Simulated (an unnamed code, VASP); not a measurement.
**One calculation of Ta3N, two programs**

```
Ta N
1.0
     2.88048    0.00000    0.00000
    -1.44024    2.49457    0.00000
     0.00000    0.00000    6.85393
Ta N
3 1
Direct
  0.00000 0.00000 0.50000
  0.33333 0.66667 0.17259
  0.66667 0.33333 0.82741
  0.00000 0.00000 0.00000
```

Change from the starting cell: strain -0.040 along x and y, -0.080 along z, atoms carried along.

Alike in both runs: task single point; functional PBEsol; k mesh 18 × 18 × 8; occupations gaussian, width 0.15 eV; no spin polarisation.

|  | VASP | unnamed code |
| --- | --- | --- |
| version | VASP 6.6.1 | unnamed code |
| potentials or method | VASP PAW PBE potentials, release 64 (Ta_pv, N) | scalar-relativistic, plane waves, PAW |
| plane-wave cutoff (eV) | 520 | 420 |
| valence electrons in the cell | 38 | 44 |

|  | VASP | unnamed code | unnamed code less VASP |
| --- | --- | --- | --- |
| gap on the k mesh at the Fermi level (eV) | none | none | - |
| pressure (GPa) | 62.9 | 61.7 | -1.28 |
| traceless stress, the component that is largest in VASP (GPa) | 5.39 | 5.36 | -0.027 |
| rms of the force components (eV/Å) | 0.577 | 0.532 | -0.0457 |

VASP's potentials were made for PBE, not for PBEsol. Atom by atom the forces differ by 0.046 eV/Å (rms over components). A gap of «none» marks a metal or a gap that the smearing closes. Both programs put the cell under a high pressure, so it lies far from rest at this level. VASP's potentials hold 38 valence electrons a cell and the unnamed code's 44, so a difference there can come from the potentials and not from the codes.

Neither program's run includes spin-orbit coupling. Noted on VASP's run: the cell as given lies far from equilibrium.

How long it took:

|  | VASP | unnamed code |
| --- | --- | --- |
| wall time | not given | 9 s |
| run on | 1 core | 2 threads |
| processor | Intel Xeon Platinum 8559C (Emerald Rapids) | Intel Xeon at 2.7 GHz |
| launch command | `mpirun -np 1 vasp_std > vasp.out` | `dft run input.yaml --threads 2 --pin off --max-ram 5120MiB --backend cpu --events-out ev --progress --plain --runs-dir out` |

Each run was timed once on a host shared with other jobs, which can slow it. A run may also have computed things that aren't shown. The unnamed code was a development build.
